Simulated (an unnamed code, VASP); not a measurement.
**Two plane-wave programs on CsPbCl3**

File INCAR:

```
SYSTEM = CsPbCl3
PREC = Accurate
ENCUT = 520
EDIFF = 1E-6
ISMEAR = 0
SIGMA = 0.05
LREAL = .FALSE.
LASPH = .TRUE.
NELM = 80
ALGO = Normal
ISIF = 2
LWAVE = .FALSE.
LCHARG = .FALSE.
GGA = PS
NBANDS = 30
```

The input KPOINTS:

```
Automatic mesh
0
G
  6 6 6
  0 0 0
```

POSCAR

```
CsPbCl3
1.0
    3.9732055433      2.4561210469      3.3584917024
   -3.9732055433      2.4561210469      3.3584917024
    0.0000000000     -4.4256728230      3.0144020089
Cs Pb Cl
1 1 3
Direct
    0.5000000000      0.5000000000      0.5000000000
    0.0000000000      0.0000000000      0.0000000000
    0.5000000000      0.0001652038      0.9998347962
    0.0001652038      0.9998347962      0.5000000000
    0.9998347962      0.5000000000      0.0001652038
```

Input for the unnamed code:

```yaml
crystal:
  lattice:
    - [3.9732055433, 2.4561210469, 3.3584917024]
    - [-3.9732055433, 2.4561210469, 3.3584917024]
    - [0.0, -4.425672823, 3.0144020089]
  atoms:
    - { symbol: Cs, position: [0.5, 0.5, 0.5] }
    - { symbol: Pb, position: [0.0, 0.0, 0.0] }
    - { symbol: Cl, position: [0.5, 0.0001652038, 0.9998347962] }
    - { symbol: Cl, position: [0.0001652038, 0.9998347962, 0.5] }
    - { symbol: Cl, position: [0.9998347962, 0.5, 0.0001652038] }
basis:
  ecutwfc: 420
kpoints:
  mp_grid: { grid: [6, 6, 6] }
hamiltonian:
  xc: pbesol
scf:
  occupations: { method: gaussian, width: 0.05 }
output:
  forces: true
  stress: true
  eigenvalues: true
```

Change from the starting cell: strain +0.1000 x Voigt [0, 0, 0, 1, 0, 0], atoms carried along.

Alike in both runs: task single point; functional PBEsol; k mesh 6 × 6 × 6; occupations gaussian, width 0.05 eV; no spin polarisation.

|  | VASP | unnamed code |
| --- | --- | --- |
| version | VASP 6.6.1 | unnamed code |
| potentials or method | VASP PAW PBE potentials, release 64 (Cs_sv, Pb_d, Cl) | scalar-relativistic, plane waves, PAW |
| plane-wave cutoff (eV) | 520 | 420 |
| valence electrons in the cell | 44 | 44 |

```tsv
	VASP	unnamed code	unnamed code less VASP
gap on the k mesh at the Fermi level (eV)	1.49	1.48	-0.005
least direct gap on the mesh (eV)	1.49	1.48	-0.005
pressure (GPa)	0.3	0.4	+0.03
traceless stress, the component that is largest in VASP (GPa)	-2.14	-2.13	+0.003
```

VASP's potentials were made for PBE, not for PBEsol.

Spin-orbit coupling is off throughout.

Cost of the runs:

- unnamed code: 50 s of wall time on 1 thread of an Intel Xeon at 2.5 GHz (Skylake/Cascade Lake), started by `dft run input.yaml --threads 1 --pin off --max-ram 2560MiB --backend cpu --events-out ev --progress --plain --runs-dir out`.

Each time is that of a single run on a shared host, so it is rough. A time includes anything else that the run computed. The unnamed code was a development build. These times show the scale of the cost.
